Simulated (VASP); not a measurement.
Here is a VASP 6.6.1 calculation.

The input INCAR:

```
ALGO     = Normal         # electronic algorithm
EDIFF    = 1E-7           # SCF threshold, eV
EDIFFG   = -0.02          # ionic threshold
ENCUT    = 520            # plane-wave cutoff, eV
GGA      = PE             # functional
GGA_COMPAT= F            
IBRION   = 2              # ionic algorithm
ISIF     = 2              # what is computed and relaxed
ISMEAR   = -1             # smearing method
LASPH    = T              # aspherical terms in the spheres
LCHARG   = F              # write CHGCAR
LREAL    = Auto         
LWAVE    = F              # write WAVECAR
NELECT   = 296.0        
NELM     = 120            # most SCF steps
NELMIN   = 4            
NSW      = 90             # ionic steps
PREC     = Accurate       # precision mode
SIGMA    = 0.01           # smearing width, eV
```

Contents of KPOINTS:

```
k-points
0
Gamma
  1 1 1
```

Contents of POSCAR:

```
Ga16As16O
1.0
   -5.6649742000      5.6649742000     -5.6649742000
    5.6649742000      5.6649742000      5.6649742000
    5.6649742000     -5.6649742000     -5.6649742000
Ga As O
16 16 1
Direct
    0.0000000000      0.0000000000      0.0000000000
    0.0000000000      0.2500000000      0.7500000000
    0.0000000000      0.5000000000      0.5000000000
    0.0000000000      0.7500000000      0.2500000000
    0.2500000000      0.0000000000      0.7500000000
    0.2500000000      0.2500000000      0.5000000000
    0.2500000000      0.5000000000      0.2500000000
    0.2500000000      0.7500000000      0.0000000000
    0.5000000000      0.0000000000      0.5000000000
    0.5000000000      0.2500000000      0.2500000000
    0.5000000000      0.5000000000      0.0000000000
    0.5000000000      0.7500000000      0.7500000000
    0.7500000000      0.0000000000      0.2500000000
    0.7500000000      0.2500000000      0.0000000000
    0.7500000000      0.5000000000      0.7500000000
    0.7500000000      0.7500000000      0.5000000000
    0.0000000000      0.0000000000      0.7500000000
    0.0000000000      0.2500000000      0.5000000000
    0.0000000000      0.5000000000      0.2500000000
    0.0000000000      0.7500000000      0.0000000000
    0.2500000000      0.0000000000      0.5000000000
    0.2500000000      0.2500000000      0.2500000000
    0.2500000000      0.5000000000      0.0000000000
    0.2500000000      0.7500000000      0.7500000000
    0.5000000000      0.0000000000      0.2500000000
    0.5000000000      0.2500000000      0.0000000000
    0.5000000000      0.5000000000      0.7500000000
    0.5000000000      0.7500000000      0.5000000000
    0.7500000000      0.0000000000      0.0000000000
    0.7500000000      0.2500000000      0.7500000000
    0.7500000000      0.5000000000      0.5000000000
    0.7500000000      0.7500000000      0.2500000000
    0.5000000000      0.7500000000      0.0000000000
```

Potentials or basis: VASP PAW PBE potentials, release 64 (Ga_d, As, O).

Command:

```console
$ cat potpaw_PBE.64/Ga_d/POTCAR potpaw_PBE.64/As/POTCAR potpaw_PBE.64/O/POTCAR > POTCAR
$ mpirun -np 1 vasp_gam > vasp.out
```

Task: Estimate the energy gained by relaxing.

Result: 45.8 meV/atom.

Step by step:
```csv
step,energy change (eV),largest force (eV/Å),pressure (GPa)
1,0.0000,1.5603,7.54
2,-0.4584,1.0651,7.63
3,-0.8712,0.5099,8.10
4,-0.8843,0.5495,8.24
5,-1.1866,0.5385,8.34
6,-1.3150,0.5218,8.49
7,-1.4659,0.3763,8.30
8,-1.4735,0.3281,8.27
9,-1.5064,0.1048,8.05
10,-1.5090,0.0584,8.09
11,-1.5090,0.0622,8.09
12,-1.5099,0.0148,8.12
```

Caveat: the k points lie up to 0.78 Å⁻¹ apart; the cell carries a net charge on a neutralising background, which shifts energy and pressure; the cell is charged against a uniform background, so pressure and absolute levels hang on convention.

Time and hardware: the PBE relaxation behind this (33 atoms in its input) took 51 min (wall time) on one MPI rank of Intel Xeon 8259CL. The host was shared with other jobs, which can slow a run.
